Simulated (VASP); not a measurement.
# V2SiS3 (P4mm) in VASP: notebook

Aim: see how the results for V2SiS3 move with the level of theory and the settings. Levels: PBE, r2SCAN. Tasks: single point, relaxation of cell and atoms.

Program: VASP 6.6.1. These are calculated values, not measurements. Logs are shortened: lines on timing, memory, paths and dates and some standing lists are left out, and cuts for length are marked.

**1. The cell of the first run**

Symmetry: P4mm, No. 99, tetragonal system. The conventional cell has a = 4.611 Å, b = 4.611 Å, c = 4.588 Å, α = 90.00°, β = 90.00°, γ = 90.00°. V (site symmetry 2mm) has 4 S at 2.27 to 2.32 Å and 2 Si at 2.49 Å within 3.0 Å. Within 3.5 Å of Si (site symmetry 4mm) lie 4 V at 2.49 Å and 8 S at 2.66 to 3.42 Å. Within 3.0 Å of S (site symmetry 2mm) lie 2 V at 2.27 to 2.32 Å and 2 Si at 2.66 Å. S (site symmetry 4mm) has 4 V at 2.31 Å within 3.0 Å.

The cell was generated, and may not be a known phase.

**2. Single point, PBE**

INCAR reads:

```
SYSTEM = V2SiS3
PREC = Accurate
ENCUT = 520
EDIFF = 1E-6
ISMEAR = 0
SIGMA = 0.1
LREAL = .False.
LASPH = .True.
NELM = 100
ALGO = Normal
ISIF = 2
LWAVE = .False.
LCHARG = .True.
GGA = PE
LELF = .True.
LVHAR = .True.
NBANDS = 33
```

KPOINTS reads:

```
regular mesh
0
Gamma
  8 8 8
  0 0 0
```

POSCAR reads:

```
V2SiS3
1.0
    4.6105376386      0.0000000000      0.0000000000
    0.0000000000      4.6105376386      0.0000000000
    0.0000000000      0.0000000000      4.5882397777
V Si S
2 1 3
Direct
    0.5000000000      0.0000000000      0.2620780534
    0.0000000000      0.5000000000      0.2620780534
    0.5000000000      0.5000000000      0.0553212838
    0.5000000000      0.0000000000      0.7669589894
    0.0000000000      0.5000000000      0.7669589894
    0.0000000000      0.0000000000      0.2791683805
```

Potentials or basis: VASP PAW PBE potentials, release 64 (V_sv, Si, S).

Run with:

```sh
$ cat potpaw_PBE.64/V_sv/POTCAR potpaw_PBE.64/Si/POTCAR potpaw_PBE.64/S/POTCAR > POTCAR
$ mpirun -np 1 vasp_std > vasp.out
```

OUTCAR:

```text
SYSTEM = V2SiS3
   PREC = Accurate
   ENCUT = 520
   EDIFF = 1E-6
   ISMEAR = 0
   LREAL = .False.
   LASPH = .True.
   NELM = 100
   ISIF = 2
   GGA = PE

 ion  position               nearest neighbor table
   1  0.500  0.000  0.262-   4 2.27   6 2.31   6 2.31   4 2.32   3 2.49   3 2.49
   2  0.000  0.500  0.262-   5 2.27   6 2.31   6 2.31   5 2.32   3 2.49   3 2.49
   3  0.500  0.500  0.055-   1 2.49   2 2.49   1 2.49   2 2.49   4 2.66   4 2.66   5 2.66   5 2.66

   4  0.500  0.000  0.767-   1 2.27   1 2.32   3 2.66   3 2.66
   5  0.000  0.500  0.767-   2 2.27   2 2.32   3 2.66   3 2.66
   6  0.000  0.000  0.279-   1 2.31   2 2.31   2 2.31   1 2.31

  LATTYP: Found a simple tetragonal cell.
 ALAT       =     4.6105376386
 C/A-ratio  =     0.9951637178

  Lattice vectors:

 A1 = (   4.6105376386,   0.0000000000,   0.0000000000)
 A2 = (   0.0000000000,   4.6105376386,   0.0000000000)
 A3 = (   0.0000000000,   0.0000000000,   4.5882397777)

Analysis of symmetry for initial positions (statically):
=====================================================================
 Subroutine PRICEL returns:
 Original cell was already a primitive cell.

 Routine SETGRP: Setting up the symmetry group for a
 simple tetragonal supercell.

 Subroutine GETGRP returns: Found  8 space group operations
 (whereof  8 operations were pure point group operations)
 out of a pool of 16 trial point group operations.

The static configuration has the point symmetry C_4v.

Analysis of symmetry for dynamics (positions and initial velocities):
=====================================================================
 Subroutine PRICEL returns:
 Original cell was already a primitive cell.

 Routine SETGRP: Setting up the symmetry group for a
 simple tetragonal supercell.

 Subroutine GETGRP returns: Found  8 space group operations
 (whereof  8 operations were pure point group operations)
 out of a pool of 16 trial point group operations.

The dynamic configuration has the point symmetry C_4v.

 Subroutine INISYM returns: Found  8 space group operations
 (whereof  8 operations are pure point group operations),
 and found     1 'primitive' translations

----------------------------------------------------------------------------------------

                                     Primitive cell

  volume of cell :      97.5325

  direct lattice vectors                    reciprocal lattice vectors
     4.610537639  0.000000000  0.000000000     0.216894445  0.000000000  0.000000000
     0.000000000  4.610537639  0.000000000     0.000000000  0.216894445  0.000000000
     0.000000000  0.000000000  4.588239778     0.000000000  0.000000000  0.217948505

  length of vectors
     4.610537639  4.610537639  4.588239778     0.216894445  0.216894445  0.217948505

  position of ions in fractional coordinates (direct lattice)
     0.500000000  0.000000000  0.262078053
     0.000000000  0.500000000  0.262078053
     0.500000000  0.500000000  0.055321284
     0.500000000  0.000000000  0.766958989
     0.000000000  0.500000000  0.766958989
     0.000000000  0.000000000  0.279168381

  ion indices of the primitive-cell ions
   primitive index   ion index
                 1           1
                 2           2
                 3           3
                 4           4
                 5           5
                 6           6

----------------------------------------------------------------------------------------

 KPOINTS: regular mesh

Automatic generation of k-mesh.
 Grid dimensions read from file:
 generate k-points for:    8    8    8

 Generating k-lattice:

  Cartesian coordinates                     Fractional coordinates (reciprocal lattice)
     0.027111806  0.000000000  0.000000000     0.125000000  0.000000000  0.000000000
     0.000000000  0.027111806  0.000000000     0.000000000  0.125000000  0.000000000
     0.000000000  0.000000000  0.027243563     0.000000000  0.000000000  0.125000000

  Length of vectors
     0.027111806  0.027111806  0.027243563

  Shift w.r.t. Gamma in fractional coordinates (k-lattice)
     0.000000000  0.000000000  0.000000000

 Subroutine IBZKPT returns following result:
 ===========================================

 Found     75 irreducible k-points:

 Following reciprocal coordinates:
            Coordinates               Weight
  0.000000  0.000000  0.000000      1.000000
  0.125000  0.000000  0.000000      4.000000
  0.250000  0.000000  0.000000      4.000000
  0.375000  0.000000  0.000000      4.000000
  0.500000  0.000000  0.000000      2.000000
  0.125000  0.125000  0.000000      4.000000
[... 16 lines left out ...]
  0.375000  0.125000  0.125000     16.000000
  0.500000  0.125000  0.125000      8.000000
 [... further k-points ...]
   k-points           NKPTS =     75   k-points in BZ     NKDIM =     75   number of bands    NBANDS=     33
   number of dos      NEDOS =    301   number of ions     NIONS =      6
   total plane-waves  NPLWV =  46656
   dimension x,y,z NGX =    36 NGY =   36 NGZ =   36
   dimension x,y,z NGXF=    72 NGYF=   72 NGZF=   72
   ions per type =               2   1   3
   NGX,Y,Z   is equivalent  to a cutoff of  12.98, 12.98, 13.04 a.u.
   NGXF,Y,Z  is equivalent  to a cutoff of  25.96, 25.96, 26.09 a.u.
 SYSTEM =  V2SiS3
   PREC   = accura    normal or accurate (medium, high low for compatibility)
   ISTART =      0    job   : 0-new  1-cont  2-samecut
   ICHARG =      2    charge: 1-file 2-atom 10-const
   ISPIN  =      1    spin polarized calculation?
   LNONCOLLINEAR =      F non collinear calculations
   LSORBIT =      F    spin-orbit coupling
   LASPH  =      T    aspherical Exc in radial PAW
   ENCUT  =  520.0 eV  38.22 Ry    6.18 a.u.   8.57  8.57  8.53*2*pi/ulx,y,z
   NELM   =    100;   NELMIN=  2; NELMDL= -5     # of ELM steps
   EDIFF  = 0.1E-05   stopping-criterion for ELM
   LREAL  =      F    real-space projection
[... 7 lines left out ...]
   TEBEG  =    0.0;   TEEND  =   0.0 temperature during run
   PSTRESS=    0.0 pullay stress
   NELECT =      48.0000    total number of electrons
   NUPDOWN=      -1.0000    fix difference up-down
   EMIN   =  10.00;   EMAX   =-10.00  energy-range for DOS
   EFERMI =   0.00;   METHOD = LEGACY
   ISMEAR =     0;   SIGMA  =   0.10  broadening in eV -4-tet -1-fermi 0-gaus
   EFERMI_NEDOS =   21; number of points for ismear=-14 and -15
   IALGO  =     38    algorithm
   IMIX   =      4    mixing-type and parameters
     AMIX     =   0.40;   BMIX     =  1.00
     AMIX_MAG =   1.60;   BMIX_MAG =  1.00
  volume/ion in A,a.u.               =      16.26       109.70
  Fermi-wavevector in a.u.,A,eV,Ry     =   1.292525  2.442517 22.730164  1.670620
  Thomas-Fermi vector in A             =   2.424227
   LORBIT       =      0    0 simple, 1 ext, 2 COOP (PROOUT), +10 PAW based schemes
   GGA     = PE    functional components
   LHFCALC =     F    Hartree Fock is set to
   AEXX    =    0.0000 exact exchange contribution
   IVDW    =     0    specifies the selected vdW correction
   LEPSILON=     F    determine dielectric tensor
   LRPA    =     F    only Hartree local field effects (RPA)
 non-spin polarized calculation
 Gauss-broadening in eV      SIGMA  =   0.10
  energy-cutoff  :      520.00
  volume of cell :       97.53
 maximum number of plane-waves:      2649
 NGX is ok and might be reduce to    36
   NGX = 17   NGY = 17   NGZ = 17

 number of electron      47.9999986 magnetization

 Free energy of the ion-electron system (eV)
  ---------------------------------------------------
  ext. energy  EPLUGINS =         0.00000000
  ---------------------------------------------------
  free energy    TOTEN  =       -37.80404944 eV

  energy without entropy =      -37.78595109  energy(sigma->0) =      -37.79500027

 E-fermi :   7.5076     XC(G=0): -10.9582

 val. band max:        7.5071214657   @ k =   0.0000   0.0000   0.0000
 cond. band min:       7.5089591212   @ k =   0.5000   0.1250   0.1250
 fundamental gap:      0.0018376555
 Fermi energy:         7.5075701341

 k-point     1 :       0.0000    0.0000    0.0000
  band No.  band energies     occupation
      1     -57.0261      2.00000
      2     -57.0151      2.00000
      3     -31.0807      2.00000
      4     -31.0668      2.00000
      5     -30.9950      2.00000
      6     -30.9950      2.00000
[... 25 lines left out ...]
     32      10.4101      0.00000
     33      11.2969      0.00000

 k-point     2 :       0.1250    0.0000    0.0000
  band No.  band energies     occupation
      1     -57.0257      2.00000
      2     -57.0155      2.00000
      3     -31.0802      2.00000
      4     -31.0673      2.00000
      5     -30.9952      2.00000
      6     -30.9945      2.00000
[... 25 lines left out ...]
     32      10.5834      0.00000
     33      11.1516      0.00000

 k-point     3 :       0.2500    0.0000    0.0000
  band No.  band energies     occupation
      1     -57.0244      2.00000
      2     -57.0167      2.00000
      3     -31.0786      2.00000
      4     -31.0688      2.00000
      5     -30.9957      2.00000
      6     -30.9934      2.00000
[... 25 lines left out ...]
     32      10.6821      0.00000
     33      11.0217      0.00000

 k-point     4 :       0.3750    0.0000    0.0000
  band No.  band energies     occupation
      1     -57.0226      2.00000
      2     -57.0184      2.00000
      3     -31.0763      2.00000
      4     -31.0710      2.00000
      5     -30.9962      2.00000
      6     -30.9923      2.00000
[... 25 lines left out ...]
     32      10.4823      0.00000
     33      11.4614      0.00000

 k-point     5 :       0.5000    0.0000    0.0000
  band No.  band energies     occupation
      1     -57.0205      2.00000
      2     -57.0205      2.00000
      3     -31.0737      2.00000
      4     -31.0736      2.00000
      5     -30.9964      2.00000
      6     -30.9918      2.00000
[... 604 lines left out ...]
 k-point    22 :       0.2500    0.1250    0.1250
  band No.  band energies     occupation
      1     -57.0241      2.00000
      2     -57.0169      2.00000
      3     -31.0790      2.00000
      4     -31.0698      2.00000
      5     -31.0081      2.00000
      6     -30.9812      2.00000
[... 25 lines left out ...]
     32      10.4113      0.00000
     33      11.2244      0.00000

 k-point    23 :       0.3750    0.1250    0.1250
  band No.  band energies     occupation
      1     -57.0224      2.00000
      2     -57.0185      2.00000
      3     -31.0768      2.00000
      4     -31.0719      2.00000
      5     -31.0121      2.00000
      6     -30.9768      2.00000
[... 25 lines left out ...]
     32      10.5548      0.00000
     33      11.1405      0.00000

 k-point    24 :       0.5000    0.1250    0.1250
  band No.  band energies     occupation
      1     -57.0205      2.00000
      2     -57.0205      2.00000
      3     -31.0744      2.00000
      4     -31.0743      2.00000
      5     -31.0135      2.00000
      6     -30.9753      2.00000
[... 25 lines left out ...]
     32      10.7438      0.00000
     33      10.9189      0.00000

 [... further k-points ...]
[... 5 lines left out ...]
  --------------------------------------------------------------------------------------
  -------------------------------------------------------------------------------------
  Total        0.0128443      0.0128443      0.0252366      0.0000000      0.0000000      0.0000000
  in kB        0.2109944      0.2109944      0.4145645      0.0000000      0.0000000      0.0000000
  external PRESSURE =       0.2788511 kB  Pullay stress =       0.0000000 kB

 VOLUME and BASIS-vectors are now :
 -----------------------------------------------------------------------------
  energy-cutoff  :      520.00
  volume of cell :       97.53
      direct lattice vectors                 reciprocal lattice vectors
     4.610537639  0.000000000  0.000000000     0.216894445  0.000000000  0.000000000
     0.000000000  4.610537639  0.000000000     0.000000000  0.216894445  0.000000000
     0.000000000  0.000000000  4.588239778     0.000000000  0.000000000  0.217948505

 POSITION                                       TOTAL-FORCE (eV/Angst)
 -----------------------------------------------------------------------------------
      2.30527      0.00000      1.20248         0.000000      0.000000      0.002226
      0.00000      2.30527      1.20248        -0.000000      0.000000      0.002226
      2.30527      2.30527      0.25383         0.000000     -0.000000     -0.006781
      2.30527      0.00000      3.51899         0.000000      0.000000      0.001475
      0.00000      2.30527      3.51899         0.000000      0.000000      0.001475
      0.00000      0.00000      1.28089        -0.000000      0.000000     -0.000622
 -----------------------------------------------------------------------------------
    total drift:                                0.000000     -0.000000      0.000124

  FREE ENERGIE OF THE ION-ELECTRON SYSTEM (eV)
  ---------------------------------------------------
  free  energy   TOTEN  =       -37.8040494450 eV

  energy  without entropy=      -37.7859510937  energy(sigma->0) =      -37.79500027
```

Run time: 96 s. Hardware: 1 thread of Intel Xeon 6975P-C (Granite Rapids), shared host; peak memory 0.34 GiB.

Results:

```
Free energy            : -37.8040 eV
Pressure               : 0.0 GPa
Largest force          : 0.007 eV/Å
Band gap on the k mesh : zero (bands 24 and 25 overlap by 1.33 eV)
```

Forces in eV/Å, atoms in the order of the input:
```
V    0.000  0.000  0.002
V    0.000  0.000  0.002
Si   0.000  0.000 -0.007
S    0.000  0.000  0.001
S    0.000  0.000  0.001
S    0.000  0.000 -0.001
```

Levels at points of the mesh, in eV from the Fermi level:
| k point | band 20 | band 21 | band 22 | band 23 | band 24 | band 25 | band 26 | band 27 | band 28 | band 29 |
| --- | --- | --- | --- | --- | --- | --- | --- | --- | --- | --- |
| (0.00, 0.00, 0.00) | -1.42 | -1.42 | -1.25 | -0.84 | -0.84 | -0.13 | 0.00 | 0.02 | 0.02 | 0.94 |
| (0.50, 0.00, 0.00) | -2.09 | -1.44 | -1.20 | -0.84 | -0.77 | -0.66 | -0.48 | 0.65 | 1.18 | 1.22 |
| (0.50, 0.50, 0.00) | -1.65 | -1.65 | -1.31 | -1.15 | -0.23 | 0.14 | 0.25 | 0.94 | 0.94 | 1.80 |
| (0.00, 0.00, 0.50) | -2.21 | -2.21 | -1.75 | -1.03 | -0.06 | 0.70 | 0.70 | 1.41 | 1.78 | 1.78 |
| (0.50, 0.00, 0.50) | -3.43 | -1.53 | -1.42 | -0.32 | 0.67 | 1.12 | 1.19 | 1.30 | 1.30 | 1.37 |
| (0.50, 0.50, 0.50) | -1.76 | -1.76 | -1.41 | -0.51 | 0.50 | 1.33 | 1.33 | 1.65 | 1.93 | 2.04 |

Caveat: the run has no spin polarisation. With open d or f shells a metallic result of PBE can be an artefact of self-interaction; +U or a hybrid may open a gap.

(Continued in part 2 of 2.)
